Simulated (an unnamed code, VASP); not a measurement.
# Two plane-wave programs on InSe2

```
In Se
1.0
     3.74206    0.00000    0.00000
     0.00000    3.74206    0.00000
     0.00000    0.00000   10.83664
In Se
2 4
Cartesian
  0.0000 1.8710 7.6245
  1.8710 0.0000 3.2121
  0.0000 1.8710 3.9638
  1.8710 0.0000 6.8729
  0.0000 0.0000 0.0000
  1.8710 1.8710 0.0000
```

Alike in both runs: task single point; functional PBE; k mesh 12 × 12 × 6; occupations gaussian, width 0.15 eV; no spin polarisation.

```csv
,VASP,unnamed code
version,VASP 6.6.1,unnamed code
potentials or method,"VASP PAW PBE potentials, release 64 (In_d, Se)","scalar-relativistic, plane waves, PAW"
plane-wave cutoff (eV),500,420
valence electrons in the cell,50,90
```

```tsv
	VASP	unnamed code	unnamed code less VASP
gap on the k mesh at the Fermi level (eV)	none	none	-
pressure (GPa)	3.7	3.7	-0.05
traceless stress, the component that is largest in VASP (GPa)	-6.18	-6.14	+0.044
rms of the force components (eV/Å)	0.109	0.109	-0.0004
```

Atom by atom the forces differ by 0.001 eV/Å (rms over components). A gap of «none» marks a metal or a gap that the smearing closes. The functional is the same, so the differences come from potentials, cutoffs and numerics. VASP's potentials hold 50 valence electrons a cell and the unnamed code's 90, so a difference there can come from the potentials and not from the codes.

How long it took:

|  | VASP | unnamed code |
| --- | --- | --- |
| wall time | not given | 8.2 s |
| run on | 1 core | 4 threads |
| processor | virtual AMD Turin | Intel Xeon 6975P-C (Granite Rapids) |
| launch command | `mpirun -np 1 vasp_std > vasp.out` | `dft run input.yaml --threads 4 --pin off --max-ram 8192MiB --backend cpu --events-out ev --progress --plain --runs-dir out` |

Each time is that of a single run on a host shared with other jobs, which can slow it. A time includes anything else that the run computed. The unnamed code was a development build. These times show the scale of the cost.
